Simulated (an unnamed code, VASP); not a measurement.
Two plane-wave programs on TiH

```
Ti H
1.0
     0.00000    2.05162    2.05162
     2.09942    0.00000    2.05162
     2.09942    2.05162    0.00000
Ti H
1 1
Direct
  0.00000 0.00000 0.00000
  0.50000 0.50000 0.50000
```

Change from the starting cell: mode 4 frozen in at +0.000 Å, normal strain along x +0.0233.

Alike in both runs: task single point; functional LDA; k mesh 18 × 18 × 18; occupations gaussian, width 0.15 eV; no spin polarisation.

|  | VASP | unnamed code |
| --- | --- | --- |
| version | VASP 6.6.1 | unnamed code |
| potentials or method | VASP PAW LDA potentials, release 64 (Ti_sv, H) | scalar-relativistic, plane waves, PAW |
| plane-wave cutoff (eV) | 520 | 520 |
| valence electrons in the cell | 13 | 13 |

VASP gave:

```
gap on the k mesh at the Fermi level (eV)                     : none
pressure (GPa)                                                : -3.4
traceless stress, the component that is largest in VASP (GPa) : 0.39
```

Question: What did the unnamed code give for the same quantities?

Answer: gap on the k mesh at the Fermi level (eV): none; pressure (GPa): -3.5; traceless stress, the component that is largest in VASP (GPa): 0.40.

LDA's correlation is that of Perdew and Zunger in VASP and of Perdew and Wang (1992) in the unnamed code. A gap of «none» marks a metal or a gap that the smearing closes.

Cost of the runs:

|  | VASP | unnamed code |
| --- | --- | --- |
| wall time | not given | 3 s |
| run on | 1 core | 1 thread |
| processor | Intel Xeon 8259CL | AMD EPYC 9R45 (Zen 5) |
| launch command | `mpirun -np 1 vasp_std > vasp.out` | `dft run input.yaml --threads 1 --pin off --max-ram 2048MiB --backend cpu --events-out ev --progress --plain --runs-dir out` |

Each time is that of a single run on a shared host, so it is rough. A time includes anything else that the run computed. The unnamed code was a development build. These times show the scale of the cost.
